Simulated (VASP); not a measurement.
# HfS2 in VASP: single point with PBE+D3(BJ)

Aim: the single point of HfS2 with PBE+D3(BJ).

Program: VASP 6.6.1. These are calculated values, not measurements. Logs are shortened: lines on timing, memory, paths and dates and some standing lists are left out, and cuts for length are marked.

## Step 1: The cell of the first run

The cell holds a slab with vacuum, 3 atoms: a = 3.594 Å, b = 3.594 Å, c = 22.480 Å, α = 90.00°, β = 90.00°, γ = 120.00°.

## Step 2: Single point, PBE+D3(BJ)

INCAR

```
PREC = Accurate
ENCUT = 400
EDIFF = 1E-6
ISMEAR = 0
SIGMA = 0.04
LREAL = False
LASPH = True
NELM = 120
ALGO = Normal
ISIF = 2
LWAVE = False
LCHARG = False
LDIPOL = True
IDIPOL = 3
DIPOL = 0.5 0.5 0.400
GGA = PE
IVDW = 12
NBANDS = 18
GGA_COMPAT = False
NELMDL = -8
```

KPOINTS

```
Automatic mesh
0
Gamma
  12 12 1
```

POSCAR

```
HfS2
1.0
    3.5943749694      0.0000000000      0.0000000000
   -1.7971874847      3.1128200342      0.0000000000
    0.0000000000      0.0000000000     22.4800000000
S Hf
2 1
Direct
    0.3333333333      0.6666666667      0.3345871547
    0.6666666667      0.3333333333      0.4649965348
    0.0000000000      0.0000000000      0.3997065249
```

Potentials or basis: VASP PAW PBE potentials, release 64 (S, Hf_pv).

Launch:

```sh
$ cat potpaw_PBE.64/S/POTCAR potpaw_PBE.64/Hf_pv/POTCAR > POTCAR
$ mpirun -np 1 vasp_std > vasp.out
```

OUTCAR:

```text
PREC = Accurate
   ENCUT = 400
   EDIFF = 1E-6
   ISMEAR = 0
   LREAL = False
   LASPH = True
   NELM = 120
   ISIF = 2
   GGA = PE
   IVDW = 12
   NELMDL = -8
 IVDW          = 12

 ion  position               nearest neighbor table
   1  0.333  0.667  0.335-   3 2.54   3 2.54   3 2.54
   2  0.667  0.333  0.465-   3 2.54   3 2.54   3 2.54
   3  0.000  0.000  0.400-   1 2.54   1 2.54   1 2.54   2 2.54   2 2.54   2 2.54

  LATTYP: Found a hexagonal cell.
 ALAT       =     3.5943749694
 C/A-ratio  =     6.2542167112

  Lattice vectors:

 A1 = (   3.5943749694,   0.0000000000,   0.0000000000)
 A2 = (  -1.7971874847,   3.1128200342,   0.0000000000)
 A3 = (   0.0000000000,   0.0000000000,  22.4800000000)

Analysis of symmetry for initial positions (statically):
=====================================================================
 Subroutine PRICEL returns:
 Original cell was already a primitive cell.

 Routine SETGRP: Setting up the symmetry group for a
 hexagonal supercell.

 Subroutine GETGRP returns: Found  6 space group operations
 (whereof  6 operations were pure point group operations)
 out of a pool of 24 trial point group operations.

The static configuration has the point symmetry C_3v.

Analysis of symmetry for dynamics (positions and initial velocities):
=====================================================================
 Subroutine PRICEL returns:
 Original cell was already a primitive cell.

 Routine SETGRP: Setting up the symmetry group for a
 hexagonal supercell.

 Subroutine GETGRP returns: Found  6 space group operations
 (whereof  6 operations were pure point group operations)
 out of a pool of 24 trial point group operations.

The dynamic configuration has the point symmetry C_3v.

 Subroutine INISYM returns: Found  6 space group operations
 (whereof  6 operations are pure point group operations),
 and found     1 'primitive' translations

----------------------------------------------------------------------------------------

                                     Primitive cell

  volume of cell :     251.5207

  direct lattice vectors                    reciprocal lattice vectors
     3.594374969  0.000000000  0.000000000     0.278212487  0.160626054  0.000000000
    -1.797187485  3.112820034  0.000000000     0.000000000  0.321252109  0.000000000
     0.000000000  0.000000000 22.480000000     0.000000000  0.000000000  0.044483986

  length of vectors
     3.594374969  3.594374969 22.480000000     0.321252109  0.321252109  0.044483986

  position of ions in fractional coordinates (direct lattice)
     0.333333333  0.666666667  0.334587155
     0.666666667  0.333333333  0.464996535
     0.000000000  0.000000000  0.399706525

  ion indices of the primitive-cell ions
   primitive index   ion index
                 1           1
                 2           2
                 3           3

----------------------------------------------------------------------------------------

 KPOINTS: Automatic mesh

Automatic generation of k-mesh.
 Grid dimensions read from file:
 generate k-points for:   12   12    1

 Generating k-lattice:

  Cartesian coordinates                     Fractional coordinates (reciprocal lattice)
     0.023184374  0.013385505  0.000000000     0.083333333 -0.000000000  0.000000000
     0.000000000  0.026771009  0.000000000     0.000000000  0.083333333  0.000000000
     0.000000000  0.000000000  0.044483986     0.000000000  0.000000000  1.000000000

  Length of vectors
     0.026771009  0.026771009  0.044483986

  Shift w.r.t. Gamma in fractional coordinates (k-lattice)
     0.000000000  0.000000000  0.000000000

 Subroutine IBZKPT returns following result:
 ===========================================

 Found     19 irreducible k-points:

 Following reciprocal coordinates:
            Coordinates               Weight
  0.000000  0.000000  0.000000      1.000000
  0.083333  0.000000  0.000000      6.000000
  0.166667  0.000000  0.000000      6.000000
  0.250000  0.000000  0.000000      6.000000
  0.333333  0.000000  0.000000      6.000000
  0.416667 -0.000000  0.000000      6.000000
[... 11 lines left out ...]
  0.333333  0.250000  0.000000     12.000000
  0.333333  0.333333  0.000000      2.000000
   k-points           NKPTS =     19   k-points in BZ     NKDIM =     19   number of bands    NBANDS=     18
   number of dos      NEDOS =    301   number of ions     NIONS =      3
   total plane-waves  NPLWV =  86400
   dimension x,y,z NGX =    24 NGY =   24 NGZ =  150
   dimension x,y,z NGXF=    48 NGYF=   48 NGZF=  300
   ions per type =               2   1
   NGX,Y,Z   is equivalent  to a cutoff of  11.10, 11.10, 11.09 a.u.
   NGXF,Y,Z  is equivalent  to a cutoff of  22.20, 22.20, 22.19 a.u.
 SYSTEM =  unknown system
   PREC   = accura    normal or accurate (medium, high low for compatibility)
   ISTART =      0    job   : 0-new  1-cont  2-samecut
   ICHARG =      2    charge: 1-file 2-atom 10-const
   ISPIN  =      1    spin polarized calculation?
   LNONCOLLINEAR =      F non collinear calculations
   LSORBIT =      F    spin-orbit coupling
   LASPH  =      T    aspherical Exc in radial PAW
   ENCUT  =  400.0 eV  29.40 Ry    5.42 a.u.   5.86  5.86 36.66*2*pi/ulx,y,z
   NELM   =    120;   NELMIN=  2; NELMDL= -8     # of ELM steps
   EDIFF  = 0.1E-05   stopping-criterion for ELM
   LREAL  =      F    real-space projection
   EDIFFG = 0.1E-04   stopping-criterion for IOM
   NSW    =      0    number of steps for IOM
   IBRION =     -1    ionic relax: 0-MD 1-quasi-New 2-CG
   NFREE  =      0    steps in history (QN), initial steepest desc. (CG)
   ISIF   =      2    stress and relaxation
   ISYM   =      2    0-nonsym 1-usesym 2-fastsym
   POTIM  = 0.5000    time-step for ionic-motion
   TEBEG  =    0.0;   TEEND  =   0.0 temperature during run
   PSTRESS=    0.0 pullay stress
   NELECT =      22.0000    total number of electrons
   NUPDOWN=      -1.0000    fix difference up-down
   EMIN   =  10.00;   EMAX   =-10.00  energy-range for DOS
   EFERMI =   0.00;   METHOD = LEGACY
   ISMEAR =     0;   SIGMA  =   0.04  broadening in eV -4-tet -1-fermi 0-gaus
   EFERMI_NEDOS =   21; number of points for ismear=-14 and -15
   IALGO  =     38    algorithm
   IMIX   =      4    mixing-type and parameters
     AMIX     =   0.40;   BMIX     =  1.00
     AMIX_MAG =   1.60;   BMIX_MAG =  1.00
  volume/ion in A,a.u.               =      83.84       565.78
  Fermi-wavevector in a.u.,A,eV,Ry     =   0.726704  1.373272  7.185228  0.528099
  Thomas-Fermi vector in A             =   1.817744
   LORBIT       =      0    0 simple, 1 ext, 2 COOP (PROOUT), +10 PAW based schemes
   GGA     = PE    functional components
   LHFCALC =     F    Hartree Fock is set to
   AEXX    =    0.0000 exact exchange contribution
   IVDW    =    12    specifies the selected vdW correction
   LEPSILON=     F    determine dielectric tensor
   LRPA    =     F    only Hartree local field effects (RPA)
 non-spin polarized calculation
 Gauss-broadening in eV      SIGMA  =   0.04
  energy-cutoff  :      400.00
  volume of cell :      251.52
 maximum number of plane-waves:      4600
 NGX is ok and might be reduce to    24
   NGX = 11   NGY = 11   NGZ = 73

 number of electron      21.9999998 magnetization

 dipolmoment           0.000000      0.000000      0.000787 electrons x Angstroem

 Free energy of the ion-electron system (eV)
  ---------------------------------------------------
  ext. energy  EPLUGINS =         0.00000000
  ---------------------------------------------------
  free energy    TOTEN  =       -22.90936938 eV

  energy without entropy =      -22.90936938  energy(sigma->0) =      -22.90936938

 E-fermi :  -3.5621     XC(G=0):  -2.9919

 val. band max:       -3.7632797312   @ k =   0.0000   0.0000   0.0000
 cond. band min:      -2.6206836108   @ k =   0.5000   0.0000   0.0000
 fundamental gap:      1.1425961204
 Fermi energy:        -3.5620668234

 k-point     1 :       0.0000    0.0000    0.0000
  band No.  band energies     occupation
      1     -34.4119      2.00000
      2     -34.2974      2.00000
      3     -34.2974      2.00000
      4     -16.6877      2.00000
      5     -15.3006      2.00000
      6      -7.9787      2.00000
[... 10 lines left out ...]
     17       1.9170      0.00000
     18       2.1569      0.00000

 k-point     2 :       0.0833    0.0000    0.0000
  band No.  band energies     occupation
      1     -34.4091      2.00000
      2     -34.3119      2.00000
      3     -34.3007      2.00000
      4     -16.6048      2.00000
      5     -15.3038      2.00000
      6      -7.8854      2.00000
[... 10 lines left out ...]
     17       1.8783      0.00000
     18       2.3235      0.00000

 k-point     3 :       0.1667    0.0000    0.0000
  band No.  band energies     occupation
      1     -34.4015      2.00000
      2     -34.3511      2.00000
      3     -34.3095      2.00000
      4     -16.3716      2.00000
      5     -15.3114      2.00000
      6      -7.6336      2.00000
[... 10 lines left out ...]
     17       2.3631      0.00000
     18       2.7358      0.00000

 k-point     4 :       0.2500    0.0000    0.0000
  band No.  band energies     occupation
      1     -34.4051      2.00000
      2     -34.3901      2.00000
      3     -34.3216      2.00000
      4     -16.0390      2.00000
      5     -15.3134      2.00000
      6      -7.4516      2.00000
[... 270 lines left out ...]
      4     -15.3051      2.00000
      5     -15.2850      2.00000
      6      -7.8037      2.00000
[... 10 lines left out ...]
     17       4.0885      0.00000
     18       4.3314      0.00000

 k-point    18 :       0.3333    0.2500    0.0000
  band No.  band energies     occupation
      1     -34.4698      2.00000
      2     -34.4088      2.00000
      3     -34.3659      2.00000
      4     -15.2852      2.00000
      5     -15.1470      2.00000
      6      -7.8858      2.00000
[... 10 lines left out ...]
     17       4.0863      0.00000
     18       4.5404      0.00000

 k-point    19 :       0.3333    0.3333    0.0000
  band No.  band energies     occupation
      1     -34.4437      2.00000
      2     -34.4435      2.00000
      3     -34.3646      2.00000
      4     -15.1958      2.00000
      5     -15.1807      2.00000
      6      -7.5517      2.00000
[... 10 lines left out ...]
     17       4.1581      0.00000
     18       5.3988      0.00000

------------------------ aborting loop because EDIFF is reached ----------------------------------------

 vacuum level on the upper side and lower side of the slab       (xc-potential included)        -0.130        -0.143

 Edisp (eV)   -0.69432

 E8    (eV) :    -0.3187

  FORCE on cell =-STRESS in cart. coord.  units (eV):
  Direction    XX          YY          ZZ          XY          YZ          ZX
  --------------------------------------------------------------------------------------
  -------------------------------------------------------------------------------------
  Total       0.20620     0.20620    -0.20502    -0.00000     0.00000     0.00000
  in kB       1.31347     1.31347    -1.30598    -0.00000     0.00000     0.00000
  external pressure =        0.44 kB  Pullay stress =        0.00 kB

 VOLUME and BASIS-vectors are now :
 -----------------------------------------------------------------------------
  energy-cutoff  :      400.00
  volume of cell :      251.52
      direct lattice vectors                 reciprocal lattice vectors
     3.594374969  0.000000000  0.000000000     0.278212487  0.160626054  0.000000000
    -1.797187485  3.112820034  0.000000000     0.000000000  0.321252109  0.000000000
     0.000000000  0.000000000 22.480000000     0.000000000  0.000000000  0.044483986

 POSITION                                       TOTAL-FORCE (eV/Angst)
 -----------------------------------------------------------------------------------
     -0.00000      2.07521      7.52152         0.000000      0.000000      0.042415
      1.79719      1.03761     10.45312        -0.000000      0.000000     -0.077576
      0.00000      0.00000      8.98540        -0.000000      0.000000      0.035161
 -----------------------------------------------------------------------------------
    total drift:                                0.000000      0.000000     -0.000334

  FREE ENERGIE OF THE ION-ELECTRON SYSTEM (eV)
  ---------------------------------------------------
  free  energy   TOTEN  =       -23.6036860164 eV

  energy  without entropy=      -23.6036860164  energy(sigma->0) =      -23.60368602

 vacuum level on the upper side and lower side of the slab         2.405         2.392
```

It took 2.8 min on 1 thread of Intel Xeon 8481C, shared host; peak memory 0.28 GiB.

Results:

```yaml
Free_energy: -23.6037 eV
Largest_force: 0.078 eV/Å
Band_gap_on_the_k_mesh: 1.14 eV (least direct gap 2.07 eV)
Dispersion_energy_per_atom: -0.231 eV
```

Forces in eV/Å, atoms in the order of the input:
```
S    0.000  0.000  0.042
S    0.000  0.000 -0.078
Hf   0.000  0.000  0.035
```

Levels at points of the mesh, in eV from the valence-band top:
| k point | band 7 | band 8 | band 9 | band 10 | band 11 | band 12 | band 13 | band 14 | band 15 | band 16 |
| --- | --- | --- | --- | --- | --- | --- | --- | --- | --- | --- |
| (0.00, 0.00, 0.00) | -2.59 | -2.59 | -1.01 | 0.00 | 0.00 | 2.07 | 2.07 | 2.71 | 5.32 | 5.68 |
| (0.50, 0.00, 0.00) | -3.10 | -2.43 | -2.42 | -1.38 | -1.04 | 1.14 | 4.23 | 4.36 | 6.23 | 6.26 |

Caveat: spin-orbit coupling is left out, which moves the levels of the heavy elements.
